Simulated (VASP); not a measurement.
# Na (Im-3m) in VASP: notebook

Runs on Na. Level: PBEsol+D3(BJ). Tasks: single point.

All numbers are computed with VASP 6.6.1; they aren't measurements. Logs are shortened: lines on timing, memory, paths and dates and some standing lists are left out, and cuts for length are marked.

**1. The cell of the first run**

It takes space group Im-3m (No. 229, cubic). The conventional cell has a = 2.403 Å, b = 2.403 Å, c = 2.403 Å, α = 90.00°, β = 90.00°, γ = 90.00°. Na (site symmetry m-3m) has 14 Na at 2.08 to 2.40 Å within 2.8 Å.

**2. Single point, PBEsol+D3(BJ)**

Input file INCAR:

```
SYSTEM = Na
ALGO     = Normal         ! electronic algorithm
EDIFF    = 1E-6           ! SCF threshold, eV
ENCUT    = 500            ! plane-wave cutoff, eV
GGA      = PS             ! functional
GGA_COMPAT= .FALSE.      
ISIF     = 2              ! what is computed and relaxed
ISMEAR   = 0              ! smearing method
IVDW     = 12             ! dispersion correction
LASPH    = .TRUE.         ! aspherical terms in the spheres
LCHARG   = .FALSE.        ! write CHGCAR
LREAL    = .FALSE.        ! projectors in reciprocal space
LWAVE    = .FALSE.        ! write WAVECAR
NBANDS   = 10             ! bands
NELM     = 120            ! most SCF steps
PREC     = Accurate       ! precision mode
SIGMA    = 0.1            ! smearing width, eV
```

Input file KPOINTS:

```
k-points
0
G
  22 22 22
  0 0 0
```

Input file POSCAR:

```
Na
1.0
   -1.2013041954      1.2013041954      1.2013041954
    1.2013041954     -1.2013041954      1.2013041954
    1.2013041954      1.2013041954     -1.2013041954
Na
1
Direct
    0.0000000000      0.0000000000      0.0000000000
```

Potentials or basis: VASP PAW PBE potentials, release 64 (Na_pv).

The run is started by

```bash
$ cat potpaw_PBE.64/Na_pv/POTCAR > POTCAR
$ mpirun -np 1 vasp_std > vasp.out
```

OUTCAR:

```text
SYSTEM = Na
   EDIFF = 1E-6
   ENCUT = 500
   GGA = PS
   ISIF = 2
   ISMEAR = 0
   IVDW = 12
   LASPH = .TRUE.
   LREAL = .FALSE.
   NELM = 120
   PREC = Accurate
 IVDW          = 12

 ion  position               nearest neighbor table
   1  0.000  0.000  0.000-

  LATTYP: Found a body centered cubic cell.
 ALAT       =     2.4026083908

  Lattice vectors:

 A1 = (  -1.2013041954,   1.2013041954,   1.2013041954)
 A2 = (   1.2013041954,  -1.2013041954,   1.2013041954)
 A3 = (   1.2013041954,   1.2013041954,  -1.2013041954)

Analysis of symmetry for initial positions (statically):
=====================================================================
 Subroutine PRICEL returns:
 Original cell was already a primitive cell.

 Routine SETGRP: Setting up the symmetry group for a
 body centered cubic supercell.

 Subroutine GETGRP returns: Found 48 space group operations
 (whereof 48 operations were pure point group operations)
 out of a pool of 48 trial point group operations.

The static configuration has the point symmetry O_h .

Analysis of symmetry for dynamics (positions and initial velocities):
=====================================================================
 Subroutine PRICEL returns:
 Original cell was already a primitive cell.

 Routine SETGRP: Setting up the symmetry group for a
 body centered cubic supercell.

 Subroutine GETGRP returns: Found 48 space group operations
 (whereof 48 operations were pure point group operations)
 out of a pool of 48 trial point group operations.

The dynamic configuration has the point symmetry O_h .

 Subroutine INISYM returns: Found 48 space group operations
 (whereof 48 operations are pure point group operations),
 and found     1 'primitive' translations

----------------------------------------------------------------------------------------

                                     Primitive cell

  volume of cell :       6.9346

  direct lattice vectors                    reciprocal lattice vectors
    -1.201304195  1.201304195  1.201304195     0.000000000  0.416214313  0.416214313
     1.201304195 -1.201304195  1.201304195     0.416214313  0.000000000  0.416214313
     1.201304195  1.201304195 -1.201304195     0.416214313  0.416214313  0.000000000

  length of vectors
     2.080719902  2.080719902  2.080719902     0.588615926  0.588615926  0.588615926

  position of ions in fractional coordinates (direct lattice)
     0.000000000  0.000000000  0.000000000

  ion indices of the primitive-cell ions
   primitive index   ion index
                 1           1

----------------------------------------------------------------------------------------

 KPOINTS: k-points

Automatic generation of k-mesh.
 Grid dimensions read from file:
 generate k-points for:   22   22   22

 Generating k-lattice:

  Cartesian coordinates                     Fractional coordinates (reciprocal lattice)
     0.000000000  0.018918832  0.018918832     0.045454545  0.000000000  0.000000000
     0.018918832  0.000000000  0.018918832     0.000000000  0.045454545  0.000000000
     0.018918832  0.018918832  0.000000000     0.000000000  0.000000000  0.045454545

  Length of vectors
     0.026755269  0.026755269  0.026755269

  Shift w.r.t. Gamma in fractional coordinates (k-lattice)
     0.000000000  0.000000000  0.000000000

 Subroutine IBZKPT returns following result:
 ===========================================

 Found    328 irreducible k-points:

 Following reciprocal coordinates:
            Coordinates               Weight
  0.000000  0.000000  0.000000      1.000000
  0.045455  0.000000  0.000000     12.000000
  0.090909  0.000000  0.000000     12.000000
  0.136364  0.000000  0.000000     12.000000
  0.181818  0.000000  0.000000     12.000000
  0.227273  0.000000  0.000000     12.000000
[... 16 lines left out ...]
  0.090909  0.090909  0.000000     24.000000
  0.136364  0.090909 -0.000000     48.000000
 [... further k-points ...]
   k-points           NKPTS =    328   k-points in BZ     NKDIM =    328   number of bands    NBANDS=     10
   number of dos      NEDOS =    301   number of ions     NIONS =      1
   total plane-waves  NPLWV =   4096
   dimension x,y,z NGX =    16 NGY =   16 NGZ =   16
   dimension x,y,z NGXF=    32 NGYF=   32 NGZF=   32
   ions per type =               1
   NGX,Y,Z   is equivalent  to a cutoff of  12.78, 12.78, 12.78 a.u.
   NGXF,Y,Z  is equivalent  to a cutoff of  25.57, 25.57, 25.57 a.u.
 SYSTEM =  Na
   PREC   = accura    normal or accurate (medium, high low for compatibility)
   ISTART =      0    job   : 0-new  1-cont  2-samecut
   ICHARG =      2    charge: 1-file 2-atom 10-const
   ISPIN  =      1    spin polarized calculation?
   LNONCOLLINEAR =      F non collinear calculations
   LSORBIT =      F    spin-orbit coupling
   LASPH  =      T    aspherical Exc in radial PAW
   ENCUT  =  500.0 eV  36.75 Ry    6.06 a.u.   3.79  3.79  3.79*2*pi/ulx,y,z
   NELM   =    120;   NELMIN=  2; NELMDL= -5     # of ELM steps
   EDIFF  = 0.1E-05   stopping-criterion for ELM
   LREAL  =      F    real-space projection
   EDIFFG = 0.1E-04   stopping-criterion for IOM
   NSW    =      0    number of steps for IOM
   IBRION =     -1    ionic relax: 0-MD 1-quasi-New 2-CG
   NFREE  =      0    steps in history (QN), initial steepest desc. (CG)
   ISIF   =      2    stress and relaxation
   ISYM   =      2    0-nonsym 1-usesym 2-fastsym
   POTIM  = 0.5000    time-step for ionic-motion
   TEBEG  =    0.0;   TEEND  =   0.0 temperature during run
   PSTRESS=    0.0 pullay stress
   NELECT =       7.0000    total number of electrons
   NUPDOWN=      -1.0000    fix difference up-down
   EMIN   =  10.00;   EMAX   =-10.00  energy-range for DOS
   EFERMI =   0.00;   METHOD = LEGACY
   ISMEAR =     0;   SIGMA  =   0.10  broadening in eV -4-tet -1-fermi 0-gaus
   EFERMI_NEDOS =   21; number of points for ismear=-14 and -15
   IALGO  =     38    algorithm
   IMIX   =      4    mixing-type and parameters
     AMIX     =   0.40;   BMIX     =  1.00
     AMIX_MAG =   1.60;   BMIX_MAG =  1.00
  volume/ion in A,a.u.               =       6.93        46.80
  Fermi-wavevector in a.u.,A,eV,Ry     =   1.642232  3.103369 36.693907  2.696926
  Thomas-Fermi vector in A             =   2.732569
   LORBIT       =      0    0 simple, 1 ext, 2 COOP (PROOUT), +10 PAW based schemes
   GGA     = PS    functional components
   LHFCALC =     F    Hartree Fock is set to
   AEXX    =    0.0000 exact exchange contribution
   IVDW    =    12    specifies the selected vdW correction
   LEPSILON=     F    determine dielectric tensor
   LRPA    =     F    only Hartree local field effects (RPA)
 non-spin polarized calculation
 Gauss-broadening in eV      SIGMA  =   0.10
  energy-cutoff  :      500.00
  volume of cell :        6.93
 maximum number of plane-waves:       188
   NGX =  7   NGY =  7   NGZ =  7

 number of electron       7.0000006 magnetization

 Free energy of the ion-electron system (eV)
  ---------------------------------------------------
  ext. energy  EPLUGINS =         0.00000000
  ---------------------------------------------------
  free energy    TOTEN  =         5.72096774 eV

  energy without entropy =        5.72200666  energy(sigma->0) =        5.72148720

 E-fermi :  14.7565     XC(G=0): -13.4262

 val. band max:       14.7505123205   @ k =  -0.4091   0.4545   0.0455
 cond. band min:      14.8050293062   @ k =  -0.3182   0.3182   0.3182
 fundamental gap:      0.0545169857
 Fermi energy:        14.7564898407

 k-point     1 :       0.0000    0.0000    0.0000
  band No.  band energies     occupation
      1     -13.7378      2.00000
      2     -13.7378      2.00000
      3     -13.7378      2.00000
      4       5.9049      2.00000
      5      40.0550      0.00000
      6      40.0550      0.00000
      7      40.0550      0.00000
      8      43.2874      0.00000
      9      43.3991      0.00000
     10      43.3991      0.00000

 k-point     2 :       0.0455    0.0000    0.0000
  band No.  band energies     occupation
      1     -13.8252      2.00000
      2     -13.7559      2.00000
      3     -13.7396      2.00000
      4       6.0475      2.00000
      5      38.9443      0.00000
      6      39.2491      0.00000
      7      40.1488      0.00000
      8      42.1355      0.00000
      9      42.5415      0.00000
     10      43.2872      0.00000

 k-point     3 :       0.0909    0.0000    0.0000
  band No.  band energies     occupation
      1     -14.0753      2.00000
      2     -13.8086      2.00000
      3     -13.7449      2.00000
      4       6.4633      2.00000
      5      36.1913      0.00000
      6      37.6883      0.00000
      7      40.4237      0.00000
      8      41.3322      0.00000
      9      41.9705      0.00000
     10      43.2866      0.00000

 k-point     4 :       0.1364    0.0000    0.0000
  band No.  band energies     occupation
      1     -14.4559      2.00000
      2     -13.8911      2.00000
      3     -13.7534      2.00000
      4       7.1209      2.00000
      5      33.2426      0.00000
      6      36.0642      0.00000
      7      40.2715      0.00000
      8      40.8595      0.00000
      9      42.3119      0.00000
     10      43.2860      0.00000
[... 222 lines left out ...]
 k-point    22 :       0.4545    0.0455    0.0000
  band No.  band energies     occupation
      1     -17.2946      2.00000
      2     -14.6194      2.00000
      3     -13.8592      2.00000
      4      15.9095      0.00000
      5      17.5504      0.00000
      6      29.1120      0.00000
      7      37.8337      0.00000
      8      43.2080      0.00000
      9      44.0104      0.00000
     10      46.0146      0.00000

 k-point    23 :       0.0909    0.0909    0.0000
  band No.  band energies     occupation
      1     -14.6533      2.00000
      2     -13.8984      2.00000
      3     -13.8108      2.00000
      4       7.4980      2.00000
      5      32.5054      0.00000
      6      34.1613      0.00000
      7      40.3130      0.00000
      8      41.0294      0.00000
      9      43.2856      0.00000
     10      43.6663      0.00000

 k-point    24 :       0.1364    0.0909   -0.0000
  band No.  band energies     occupation
      1     -15.0735      2.00000
      2     -14.0047      2.00000
      3     -13.8371      2.00000
      4       8.3295      2.00000
      5      30.1211      0.00000
      6      32.6411      0.00000
      7      40.0130      0.00000
      8      41.4704      0.00000
      9      43.2863      0.00000
     10      44.1877      0.00000

 [... further k-points ...]

------------------------ aborting loop because EDIFF is reached ----------------------------------------

 Edisp (eV)   -0.85405

 E8    (eV) :    -0.6067

  FORCE on cell =-STRESS in cart. coord.  units (eV):
  Direction    XX          YY          ZZ          XY          YZ          ZX
  --------------------------------------------------------------------------------------
  -------------------------------------------------------------------------------------
  Total      13.12695    13.12695    13.12695     0.00000     0.00000     0.00000
  in kB    3032.88071  3032.88071  3032.88071     0.00000     0.00000     0.00000
  external pressure =     3032.88 kB  Pullay stress =        0.00 kB

 VOLUME and BASIS-vectors are now :
 -----------------------------------------------------------------------------
  energy-cutoff  :      500.00
  volume of cell :        6.93
      direct lattice vectors                 reciprocal lattice vectors
    -1.201304195  1.201304195  1.201304195     0.000000000  0.416214313  0.416214313
     1.201304195 -1.201304195  1.201304195     0.416214313  0.000000000  0.416214313
     1.201304195  1.201304195 -1.201304195     0.416214313  0.416214313  0.000000000

 POSITION                                       TOTAL-FORCE (eV/Angst)
 -----------------------------------------------------------------------------------
      0.00000      0.00000      0.00000        -0.000000      0.000000     -0.000000
 -----------------------------------------------------------------------------------
    total drift:                                0.000000      0.000000     -0.000000

  FREE ENERGIE OF THE ION-ELECTRON SYSTEM (eV)
  ---------------------------------------------------
  free  energy   TOTEN  =         4.8669199408 eV

  energy  without entropy=        4.8679588612  energy(sigma->0) =        4.86743940
```

Run time: 13 s. Hardware: 1 thread of Intel Xeon 8481C, shared host; peak memory 0.14 GiB.

What came out:

- Free energy: 4.8669 eV
- Pressure: 303.3 GPa
- Band gap on the k mesh: zero (an odd number of electrons rules out a gap without spin polarisation)
- Dispersion energy per atom: -0.854 eV

Levels at points of the mesh, in eV from the Fermi level:
| k point | band 1 | band 2 | band 3 | band 4 | band 5 | band 6 | band 7 |
| --- | --- | --- | --- | --- | --- | --- | --- |
| (0.00, 0.00, 0.00) | -28.49 | -28.49 | -28.49 | -8.85 | 25.30 | 25.30 | 25.30 |
| (0.50, 0.00, 0.00) | -32.09 | -29.35 | -28.59 | 1.48 | 2.34 | 14.70 | 22.78 |
| (0.50, 0.50, 0.50) | -30.53 | -30.53 | -30.53 | 3.62 | 3.62 | 15.19 | 15.19 |

Caveat: atoms lie so close that the PAW spheres overlap strongly, which falsifies energies and pressures; the cell stands under pressure; the PAW data sets were made with another functional, which shifts forces and pressure a little.

**3. Single point, PBEsol+D3(BJ)**

This run uses another cell than the first one, of 6.23 Å³/atom.

Input file INCAR:

```
PREC = Accurate
ENCUT = 500
EDIFF = 1E-6
ISMEAR = 0
SIGMA = 0.1
LREAL = False
LASPH = True
NELM = 120
ALGO = Normal
ISIF = 2
LWAVE = False
LCHARG = True
GGA = PS
IVDW = 12
LELF = True
LVHAR = True
NBANDS = 10
GGA_COMPAT = False
```

Input file KPOINTS:

```
regular mesh
0
Gamma
  22 22 22
```

Input file POSCAR:

```
Na
1.0
   -1.1590408181      1.1590408181      1.1590408181
    1.1590408181     -1.1590408181      1.1590408181
    1.1590408181      1.1590408181     -1.1590408181
Na
1
Direct
    0.0000000000      0.0000000000      0.0000000000
```

Potentials or basis: VASP PAW PBE potentials, release 64 (Na_pv).

The run is started by

```bash
$ cat potpaw_PBE.64/Na_pv/POTCAR > POTCAR
$ mpirun -np 1 vasp_std > vasp.out
```

It took 13 s on 1 thread of Intel Xeon 8481C, shared host; peak memory 0.13 GiB.

It converged, with:

```
Free energy                : 6.4152 eV
Pressure                   : 405.0 GPa
Band gap on the k mesh     : zero (an odd number of electrons rules out a gap without spin polarisation)
Dispersion energy per atom : -0.951 eV
```

Levels at points of the mesh, in eV from the Fermi level:
```csv
k point,band 1,band 2,band 3,band 4,band 5,band 6,band 7,band 8
"(0.00, 0.00, 0.00)",-29.36,-29.36,-29.36,-9.17,26.15,26.15,26.15,27.28
"(0.50, 0.00, 0.00)",-33.81,-30.41,-29.49,1.15,2.62,14.75,23.73,27.26
"(0.50, 0.50, 0.50)",-31.86,-31.86,-31.86,2.86,2.86,16.24,16.24,16.24
```

Caveat: atoms lie so close that the PAW spheres overlap strongly, which falsifies energies and pressures; the cell stands under pressure; the PAW data sets were made with another functional, which shifts forces and pressure a little.

The gap in the log of VASP goes by the Fermi energy; the results here count the filled bands.